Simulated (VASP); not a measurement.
# Nb2Cu (P6/mmm) in VASP: relaxation of cell and atoms with PBE

Aim: the relaxation of cell and atoms of Nb2Cu with PBE.

Program: VASP 6.6.1. These are calculated values, not measurements. Logs are shortened: lines on timing, memory, paths and dates and some standing lists are left out, and cuts for length are marked.

### Step 1. The cell of the first run

The structure is hexagonal, space group P6/mmm (No. 191). Conventional cell: a = 3.547 Å, b = 3.547 Å, c = 3.830 Å, α = 90.00°, β = 90.00°, γ = 120.00°. Nb (site symmetry -6m2) has 3 Nb at 2.05 Å and 6 Cu at 2.80 Å within 2.9 Å. Within 3.9 Å of Cu (site symmetry 6/mmm) lie 12 Nb at 2.80 Å and 8 Cu at 3.55 to 3.83 Å.

### Step 2. Relaxation of cell and atoms, PBE

The input, INCAR:

```
  PREC = Accurate
  ENCUT = 590
  EDIFF = 1E-7
  ISMEAR = 0
  SIGMA = 0.1
  LREAL = F
  LASPH = T
  NELM = 120
  ALGO = Normal
  ISIF = 3
  LWAVE = F
  LCHARG = F
  GGA = PE
  IBRION = 2
  NSW = 90
  EDIFFG = -0.04
  GGA_COMPAT = F
  NELMIN = 4
  KPAR = 8
```

The input, KPOINTS:

```
Automatic mesh
0
Gamma
  6 6 4
```

The input, POSCAR:

```
Nb2Cu
1.0
    3.5470455930      0.0000000000      0.0000000000
   -1.7735227965      3.0718315919      0.0000000000
    0.0000000000      0.0000000000      3.8298665040
Nb Cu
2 1
Direct
    0.3333333333      0.6666666667      0.5000000000
    0.6666666667      0.3333333333      0.5000000000
    0.0000000000      0.0000000000      0.0000000000
```

Potentials or basis: VASP PAW PBE potentials, release 64 (Nb_sv, Cu).

Run with:

```console
$ cat potpaw_PBE.64/Nb_sv/POTCAR potpaw_PBE.64/Cu/POTCAR > POTCAR
$ mpirun -np 8 vasp_std > vasp.out
```

OUTCAR:

```text
PREC = Accurate
   ENCUT = 590
   EDIFF = 1E-7
   ISMEAR = 0
   LREAL = F
   LASPH = T
   NELM = 120
   ISIF = 3
   GGA = PE
   IBRION = 2
   NSW = 90
   EDIFFG = -0.04
   NELMIN = 4

 ion  position               nearest neighbor table
   1  0.333  0.667  0.500-   2 2.05   2 2.05   2 2.05   3 2.80   3 2.80   3 2.80   3 2.80   3 2.80
                             3 2.80
   2  0.667  0.333  0.500-   1 2.05   1 2.05   1 2.05   3 2.80   3 2.80   3 2.80   3 2.80   3 2.80
                             3 2.80
   3  0.000  0.000  0.000-   1 2.80   2 2.80   1 2.80   2 2.80   1 2.80   1 2.80   2 2.80   2 2.80
                             2 2.80   2 2.80   1 2.80   1 2.80

  LATTYP: Found a hexagonal cell.
 ALAT       =     3.5470455930
 C/A-ratio  =     1.0797342192

  Lattice vectors:

 A1 = (   3.5470455930,   0.0000000000,   0.0000000000)
 A2 = (  -1.7735227965,   3.0718315919,   0.0000000000)
 A3 = (   0.0000000000,   0.0000000000,   3.8298665040)

Analysis of symmetry for initial positions (statically):
=====================================================================
 Subroutine PRICEL returns:
 Original cell was already a primitive cell.

 Routine SETGRP: Setting up the symmetry group for a
 hexagonal supercell.

 Subroutine GETGRP returns: Found 24 space group operations
 (whereof 24 operations were pure point group operations)
 out of a pool of 24 trial point group operations.

The static configuration has the point symmetry D_6h.

Analysis of symmetry for dynamics (positions and initial velocities):
=====================================================================
 Subroutine PRICEL returns:
 Original cell was already a primitive cell.

 Routine SETGRP: Setting up the symmetry group for a
 hexagonal supercell.

 Subroutine GETGRP returns: Found 24 space group operations
 (whereof 24 operations were pure point group operations)
 out of a pool of 24 trial point group operations.

The dynamic configuration has the point symmetry D_6h.

 Subroutine INISYM returns: Found 24 space group operations
 (whereof 24 operations are pure point group operations),
 and found     1 'primitive' translations

----------------------------------------------------------------------------------------

                                     Primitive cell

  volume of cell :      41.7299

  direct lattice vectors                    reciprocal lattice vectors
     3.547045593  0.000000000  0.000000000     0.281924766  0.162769340  0.000000000
    -1.773522796  3.071831592  0.000000000     0.000000000  0.325538679  0.000000000
     0.000000000  0.000000000  3.829866504     0.000000000  0.000000000  0.261105707

  length of vectors
     3.547045593  3.547045593  3.829866504     0.325538679  0.325538679  0.261105707

  position of ions in fractional coordinates (direct lattice)
     0.333333333  0.666666667  0.500000000
     0.666666667  0.333333333  0.500000000
     0.000000000  0.000000000  0.000000000

  ion indices of the primitive-cell ions
   primitive index   ion index
                 1           1
                 2           2
                 3           3

----------------------------------------------------------------------------------------

 KPOINTS: Automatic mesh

Automatic generation of k-mesh.
 Grid dimensions read from file:
 generate k-points for:    6    6    4

 Generating k-lattice:

  Cartesian coordinates                     Fractional coordinates (reciprocal lattice)
     0.046987461  0.027128223  0.000000000     0.166666667 -0.000000000  0.000000000
     0.000000000  0.054256447  0.000000000     0.000000000  0.166666667  0.000000000
     0.000000000  0.000000000  0.065276427     0.000000000  0.000000000  0.250000000

  Length of vectors
     0.054256447  0.054256447  0.065276427

  Shift w.r.t. Gamma in fractional coordinates (k-lattice)
     0.000000000  0.000000000  0.000000000

 Subroutine IBZKPT returns following result:
 ===========================================

 Found     21 irreducible k-points:

 Following reciprocal coordinates:
            Coordinates               Weight
  0.000000  0.000000  0.000000      1.000000
  0.166667 -0.000000  0.000000      6.000000
  0.333333  0.000000  0.000000      6.000000
  0.500000  0.000000  0.000000      3.000000
  0.166667  0.166667  0.000000      6.000000
  0.333333  0.166667  0.000000     12.000000
[... 13 lines left out ...]
  0.333333  0.166667  0.500000     12.000000
  0.333333  0.333333  0.500000      2.000000
   k-points           NKPTS =     21   k-points in BZ     NKDIM =     21   number of bands    NBANDS=     22
   number of dos      NEDOS =    301   number of ions     NIONS =      3
   total plane-waves  NPLWV =  23520
   dimension x,y,z NGX =    28 NGY =   28 NGZ =   30
   dimension x,y,z NGXF=    56 NGYF=   56 NGZF=   60
   ions per type =               2   1
   NGX,Y,Z   is equivalent  to a cutoff of  13.12, 13.12, 13.02 a.u.
   NGXF,Y,Z  is equivalent  to a cutoff of  26.25, 26.25, 26.04 a.u.
 SYSTEM =  unknown system
   PREC   = accura    normal or accurate (medium, high low for compatibility)
   ISTART =      0    job   : 0-new  1-cont  2-samecut
   ICHARG =      2    charge: 1-file 2-atom 10-const
   ISPIN  =      1    spin polarized calculation?
   LNONCOLLINEAR =      F non collinear calculations
   LSORBIT =      F    spin-orbit coupling
   LASPH  =      T    aspherical Exc in radial PAW
   ENCUT  =  590.0 eV  43.36 Ry    6.59 a.u.   7.03  7.03  7.59*2*pi/ulx,y,z
   NELM   =    120;   NELMIN=  4; NELMDL= -5     # of ELM steps
   EDIFF  = 0.1E-06   stopping-criterion for ELM
   LREAL  =      F    real-space projection
   EDIFFG = -.4E-01   stopping-criterion for IOM
   NSW    =     90    number of steps for IOM
   IBRION =      2    ionic relax: 0-MD 1-quasi-New 2-CG
   NFREE  =      1    steps in history (QN), initial steepest desc. (CG)
   ISIF   =      3    stress and relaxation
   ISYM   =      2    0-nonsym 1-usesym 2-fastsym
   POTIM  = 0.5000    time-step for ionic-motion
   TEBEG  =    0.0;   TEEND  =   0.0 temperature during run
   PSTRESS=    0.0 pullay stress
   NELECT =      37.0000    total number of electrons
   NUPDOWN=      -1.0000    fix difference up-down
   EMIN   =  10.00;   EMAX   =-10.00  energy-range for DOS
   EFERMI =   0.00;   METHOD = LEGACY
   ISMEAR =     0;   SIGMA  =   0.10  broadening in eV -4-tet -1-fermi 0-gaus
   EFERMI_NEDOS =   21; number of points for ismear=-14 and -15
   IALGO  =     38    algorithm
   IMIX   =      4    mixing-type and parameters
     AMIX     =   0.40;   BMIX     =  1.00
     AMIX_MAG =   1.60;   BMIX_MAG =  1.00
  volume/ion in A,a.u.               =      13.91        93.87
  Fermi-wavevector in a.u.,A,eV,Ry     =   1.572749  2.972065 33.654555  2.473540
  Thomas-Fermi vector in A             =   2.674137
   LORBIT       =      0    0 simple, 1 ext, 2 COOP (PROOUT), +10 PAW based schemes
   GGA     = PE    functional components
   LHFCALC =     F    Hartree Fock is set to
   AEXX    =    0.0000 exact exchange contribution
   IVDW    =     0    specifies the selected vdW correction
   LEPSILON=     F    determine dielectric tensor
   LRPA    =     F    only Hartree local field effects (RPA)
 conjugate gradient relaxation of ions
 non-spin polarized calculation
 Gauss-broadening in eV      SIGMA  =   0.10
  energy-cutoff  :      590.00
  volume of cell :       41.73
 maximum number of plane-waves:      1383
   NGX = 15   NGY = 15   NGZ = 15

--------------------------------------- Ionic step        1  -------------------------------------------

 number of electron      36.9999998 magnetization

 Free energy of the ion-electron system (eV)
  ---------------------------------------------------
  ext. energy  EPLUGINS =         0.00000000
  ---------------------------------------------------
  free energy    TOTEN  =       -15.85318092 eV

  energy without entropy =      -15.84149087  energy(sigma->0) =      -15.84733589

------------------------ aborting loop because EDIFF is reached ----------------------------------------

  FORCE on cell =-STRESS in cart. coord.  units (eV):
  Direction    XX          YY          ZZ          XY          YZ          ZX
  --------------------------------------------------------------------------------------
  -------------------------------------------------------------------------------------
  Total       33.9713054     33.9713054      0.1803915      0.0000000      0.0000000      0.0000000
  in kB     1304.2925328   1304.2925328      6.9259429      0.0000000      0.0000000      0.0000000
  external PRESSURE =     871.8370028 kB  Pullay stress =       0.0000000 kB
[... 22 lines left out ...]
  energy  without entropy=      -15.8414908652  energy(sigma->0) =      -15.84733589

--------------------------------------- Ionic step        2  -------------------------------------------

 number of electron      37.0000083 magnetization

 E-fermi :   2.9173     XC(G=0):  -9.0074

 val. band max:        2.9145853505   @ k =   0.1667  -0.0000   0.0000
 cond. band min:       2.9231563343   @ k =   0.1667  -0.0000   0.2500
 fundamental gap:      0.0085709838
 Fermi energy:         2.9173152566

 k-point     1 :       0.0000    0.0000    0.0000
  band No.  band energies     occupation
      1     -52.3949      2.00000
      2     -52.3524      2.00000
      3     -28.4815      2.00000
      4     -28.4353      2.00000
      5     -28.4028      2.00000
      6     -28.4028      2.00000
[... 581 lines left out ...]
  FREE ENERGIE OF THE ION-ELECTRON SYSTEM (eV)
  ---------------------------------------------------
  free  energy   TOTEN  =       -20.7292988559 eV

  energy  without entropy=      -20.7013820853  energy(sigma->0) =      -20.71534047

[... ionic steps 4 to 12 ...]

--------------------------------------- Ionic step       13  -------------------------------------------

 number of electron      36.9999997 magnetization

 E-fermi :  10.2534     XC(G=0): -12.4944

 val. band max:       10.2337531769   @ k =   0.3333   0.1667   0.2500
 cond. band min:      10.2591269881   @ k =   0.0000   0.0000   0.5000
 fundamental gap:      0.0253738112
 Fermi energy:        10.2533993633

 k-point     1 :       0.0000    0.0000    0.0000
  band No.  band energies     occupation
      1     -44.3083      2.00000
      2     -43.8824      2.00000
      3     -20.8953      2.00000
      4     -20.8953      2.00000
      5     -19.6136      2.00000
      6     -19.6136      2.00000
[... 585 lines left out ...]
  energy  without entropy=      -22.9144620301  energy(sigma->0) =      -22.92346760

--------------------------------------- Ionic step       15  -------------------------------------------

 number of electron      37.0000013 magnetization

 Free energy of the ion-electron system (eV)
  ---------------------------------------------------
  ext. energy  EPLUGINS =         0.00000000
  ---------------------------------------------------
  free energy    TOTEN  =       -22.94524017 eV

  energy without entropy =      -22.92662393  energy(sigma->0) =      -22.93593205

 E-fermi :   9.8472     XC(G=0): -12.3437

 val. band max:        9.8424695381   @ k =   0.3333   0.0000   0.0000
 cond. band min:       9.8582344390   @ k =   0.3333   0.3333   0.5000
 fundamental gap:      0.0157649009
 Fermi energy:         9.8471770155

 k-point     1 :       0.0000    0.0000    0.0000
  band No.  band energies     occupation
      1     -44.6967      2.00000
      2     -44.2870      2.00000
      3     -21.2675      2.00000
      4     -21.2675      2.00000
      5     -20.1024      2.00000
      6     -20.0242      2.00000
[... 544 lines left out ...]
  FREE ENERGIE OF THE ION-ELECTRON SYSTEM (eV)
  ---------------------------------------------------
  free  energy   TOTEN  =       -22.9452401665 eV

  energy  without entropy=      -22.9266239306  energy(sigma->0) =      -22.93593205

 reached required accuracy - stopping structural energy minimisation
```

Run time: 2 min. Hardware: 8 MPI ranks of Intel Xeon Platinum 8259CL at 2.50GHz (Skylake/Cascade Lake), shared host; peak memory 0.23 GiB.

What came out:

* Free energy: -22.9452 eV
* Relaxed volume: 16.46 Å³/atom
* Relaxed cell: a = 4.535 Å, b = 4.535 Å, c = 2.773 Å, α = 90.00°, β = 90.00°, γ = 120.00°
* Space group after relaxing (to 0.1 Å): P6/mmm (No. 191)
* Pressure after relaxing: 0.0 GPa
* Band gap on the k mesh: zero (an odd number of electrons rules out a gap without spin polarisation)

Final structure:
```
Nb Cu
1.0
     4.53525    0.00000    0.00000
    -2.26762    3.92764    0.00000
     0.00000    0.00000    2.77281
Nb Cu
2 1
Direct
  0.33333 0.66667 0.50000
  0.66667 0.33333 0.50000
  0.00000 0.00000 0.00000
```

Caveat: the k points lie up to 0.57 Å⁻¹ apart in the final cell, too coarse for converged energies and pressures of a metal; the volume moved by over 15 % at a fixed basis, so the end points are rough.
